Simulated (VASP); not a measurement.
Runs of VASP 6.6.1 on Gd. The structure is that of space group Pm-3m (No. 221), or close to it. The cells are those of the table. This isn't the form of Gd at room conditions, which is hcp.

```tsv
task	cell	cutoff (eV)	gap on the mesh (eV)	pressure (GPa)	moment (μB)
single point	a = 3.260 Å, 1 atom	600	none	0.0	7.88
electric field gradients	a = 3.194 Å, 1 atom	520	none	1.8	7.87
single point	a = 3.324 Å, 1 atom	600	none	-1.4	7.88
single point	a = 3.227 Å, 1 atom	600	none	(a)	7.88
electric field gradients	a = 3.227 Å, 1 atom	520	none	0.9	7.88
single point	a = 3.194 Å, 1 atom	600	none	(b)	7.87
single point	a = 3.292 Å, 1 atom	600	none	-0.8	7.88
```

Alike in all rows: level PBE; potentials or basis VASP PAW PBE potentials, release 64 (Gd); spin collinear, ferromagnetic start; k mesh 10 × 10 × 10; smearing fermi-dirac 0.05 eV.

Estimate the missing entries.

(a) 0.7; (b) 1.6.

Caveats: spin-orbit coupling is left out, which moves the levels of the heavy elements; semilocal functionals describe open f shells poorly, which spoils levels, moments and volumes.

A k mesh can miss the band edges, and the runs leave out spin-orbit coupling on Gd.

A gap of «none» marks levels without a gap at the run's occupations.

Timing: 7 timed runs behind this took 42 to 90 s of wall time each (median 83 s), on one MPI rank of Intel Xeon 6975P-C (Granite Rapids). Launch command: `mpirun -np 1 vasp_std > vasp.out`. The hosts were shared, so the times are rough.
